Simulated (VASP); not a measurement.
Crystal: CdS.

```
Cd S
1.0
     0.00000    2.93921    2.93921
     2.93921    0.00000    2.93921
     2.93921    2.93921    0.00000
Cd S
1 1
Direct
  0.00000 0.00000 0.00000
  0.25000 0.25000 0.25000
```

Base run:

| Quantity | Value |
| --- | --- |
| Program | VASP 6.6.1 |
| Functional | PBE |
| Potentials or basis | VASP PAW PBE potentials, release 64 (Cd, S) |
| Cutoff | 500 eV |
| k mesh | 8 × 8 × 8 |
| Occupations | gaussian, width 0.01 eV |
| Spin | no spin polarisation |

Its results: band gap on the k mesh 1.10 eV; pressure 1.7 GPa.

Q: The run is repeated on the same cell with these changes: functional from PBE to HSE06; cutoff from 500 eV to 400 eV; k mesh from 8 × 8 × 8 to 4 × 4 × 4. What comes out?

A: Band gap on the k mesh 2.12 eV; pressure 0.2 GPa.

Several settings changed at once.

Caveats: some runs use coarse meshes; the PAW data sets were made with another functional, which shifts forces and pressure a little (at least some runs).

Wall-clock times with 2 atoms in the input: PBE single point, 29 s; HSE06 single point, 2.9 min. They ran on one MPI rank of Intel Xeon 8481C. Launch command: `mpirun -np 1 vasp_std > vasp.out`. Each time covers all that its run computed. The hosts were shared with other jobs.
